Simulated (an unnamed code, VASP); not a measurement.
**Ga2O3 in VASP and in the unnamed code**

```
Ga O
1.0
     6.10700   -1.51855    0.00000
     6.10700    1.51855    0.00000
    -1.38599    0.00000    5.63001
Ga O
4 6
Direct
  0.09108 0.09108 0.79558
  0.90892 0.90892 0.20442
  0.65888 0.65888 0.31421
  0.34112 0.34112 0.68579
  0.16668 0.16668 0.10965
  0.83332 0.83332 0.89035
  0.17283 0.17283 0.56166
  0.82717 0.82717 0.43834
  0.49621 0.49621 0.25510
  0.50379 0.50379 0.74490
```

Alike in both runs: functional PBEsol; k mesh 6 × 6 × 4; no spin polarisation.

The unnamed code relaxed the structure, and its values are those at the end. VASP's run is a single point on that final structure, the one shown.

|  | VASP | unnamed code |
| --- | --- | --- |
| version | VASP 6.6.1 | unnamed code |
| potentials or method | VASP PAW PBE potentials, release 64 (Ga_d, O) | scalar-relativistic, plane waves, PAW |
| plane-wave cutoff (eV) | 520 | 420 |
| occupations | gaussian, width 0.01 eV | fixed |
| valence electrons in the cell | 88 | 88 |

|  | VASP | unnamed code | unnamed code less VASP |
| --- | --- | --- | --- |
| gap on the k mesh at the Fermi level (eV) | 2.32 | 2.32 | -0.001 |
| least direct gap on the mesh (eV) | 2.33 | 2.33 | -0.004 |
| pressure (GPa) | 2.2 | 1.9 | -0.28 |
| rms of the force components (eV/Å) | 0.009 | 0.000 | -0.0091 |

VASP's potentials were made for PBE, not for PBEsol. The unnamed code's warnings: stress scf threshold loose.

Time and hardware:

- unnamed code: 12 s of wall time on 4 threads of an Intel Xeon 6975P-C (Granite Rapids), started by `dft run input.yaml --threads 4 --pin off --max-ram 11264MiB --backend cpu --events-out ev --progress --plain --runs-dir out`.

Each run was timed once on a host shared with other jobs, which can slow it. The unnamed code's time covers its whole relaxation, of 6 steps. The unnamed code was a development build.
